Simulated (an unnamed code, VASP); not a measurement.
## NaZr: VASP beside the unnamed code

The input INCAR:

```
SYSTEM = NaZr
PREC = Accurate
ENCUT = 520
EDIFF = 1E-6
ISMEAR = 0
SIGMA = 0.1
LREAL = .FALSE.
LASPH = .TRUE.
NELM = 150
ALGO = Fast
ISIF = 2
LWAVE = .FALSE.
LCHARG = .FALSE.
ISPIN = 2
MAGMOM = 0 1
LORBIT = 11
LMAXMIX = 4
GGA = PE
NBANDS = 20
```

KPOINTS

```
regular mesh
0
G
  6 6 6
  0 0 0
```

POSCAR

```
NaZr
1.0
    3.6628966707      0.0000000000      0.0000000000
    0.0000000000      3.6628966707      0.0000000000
    0.0000000000      0.0000000000      3.6628966707
Na Zr
1 1
Direct
    0.5000000000      0.5000000000      0.5000000000
    0.0000000000      0.0000000000      0.0000000000
```

Input for the unnamed code:

```yaml
crystal:
  lattice:
    - [3.6628966707, 0.0, 0.0]
    - [0.0, 3.6628966707, 0.0]
    - [0.0, 0.0, 3.6628966707]
  atoms:
    - { symbol: Na, position: [0.5, 0.5, 0.5] }
    - { symbol: Zr, position: [0.0, 0.0, 0.0], spin: 1.0 }
basis:
  ecutwfc: 420
kpoints:
  mp_grid: { grid: [6, 6, 6] }
hamiltonian:
  xc: pbe
scf:
  occupations: { method: gaussian, width: 0.1 }
  lower_state_search: "off"
output:
  forces: true
  stress: true
  eigenvalues: true
  populations: true
magnetization:
  spin_polarized: true
```

Alike in both runs: task single point; functional PBE; k mesh 6 × 6 × 6; occupations gaussian, width 0.1 eV; collinear spin.

```csv
,VASP,unnamed code
version,VASP 6.6.1,unnamed code
potentials or method,"VASP PAW PBE potentials, release 64 (Na_pv, Zr_sv)","scalar-relativistic, plane waves, PAW"
plane-wave cutoff (eV),520,420
valence electrons in the cell,19,21
```

|  | VASP | unnamed code | unnamed code less VASP |
| --- | --- | --- | --- |
| gap on the k mesh at the Fermi level (eV) | none | none | - |
| pressure (GPa) | -0.3 | -0.3 | -0.02 |
| net moment per atom (μB) | 0.00 | 0.00 | -0.002 |

A gap of «none» marks a metal or a gap that the smearing closes. VASP's potentials hold 19 valence electrons a cell and the unnamed code's 21, so a difference there can come from the potentials and not from the codes. The unnamed code's warnings: seeded moment not kept.

Cost of the runs:

- unnamed code: 4.5 s of wall time on 1 thread of an Arm Neoverse V2, started by `dft run input.yaml --threads 1 --pin off --max-ram 2048MiB --backend cpu --events-out ev --progress --plain --runs-dir out`.

Each time is that of a single run on a host shared with other jobs, which can slow it. A run may also have computed things that aren't shown. The unnamed code was a development build. These times show the scale of the cost.
